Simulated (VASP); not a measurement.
Runs of VASP 6.6.1 on SrCoN2. The structure is that of space group P4/mmm (No. 123), or close to it. The cells are those of the table. 

```tsv
task	cell	k mesh	cutoff (eV)	gap on the mesh (eV)	pressure (GPa)	moment (μB)	relaxed volume (Å³/atom)
single point	a = 3.715, b = 3.715, c = 3.939 Å, 4 atoms	4 × 4 × 4	520	none	-1.5	0.71	-
relaxation of cell and atoms	relaxed from a = 3.715, b = 3.715, c = 3.939 Å, 4 atoms	6 × 6 × 4	600	none	0.1	0.00	(a)
single point	a = 4.059, b = 4.059, c = 3.761 Å, 4 atoms	4 × 4 × 4	520	none	-13.2	3.45	-
relaxation of cell and atoms	relaxed from a = 4.059, b = 4.059, c = 3.761 Å, 4 atoms	4 × 4 × 4	600	none	-0.4	2.08	(b)
single point	a = 3.708, b = 3.708, c = 3.917 Å, 4 atoms	6 × 6 × 4	520	none	-0.6	0.00	-
```

Alike in all rows: level PBE; potentials or basis VASP PAW PBE potentials, release 64 (Sr_sv, Co, N); spin collinear, ferromagnetic start; smearing gaussian 0.1 eV.

Estimate the missing entries.

(a) 13.45; (b) 13.66.

Caveats: all runs use coarse meshes; a cell with one magnetic atom can't hold antiferromagnetic order, which such compounds often take (at least some runs); the moments typed at the start vanished in this run (at least some runs).

A k mesh can miss the band edges, and the runs leave out spin-orbit coupling on Sr.

A gap of «none» marks levels without a gap at the run's occupations.

Wall times with 4 atoms in the input: PBE single point (3 runs), 47 s to 2.8 min each; PBE cell relaxation (2 runs), 3.7 to 4.9 min each. They ran on one MPI rank of Intel Xeon 6975P-C (Granite Rapids). Launch command: `mpirun -np 1 vasp_std > vasp.out`. Each time covers all that its run computed. The hosts were shared, so the times are rough.
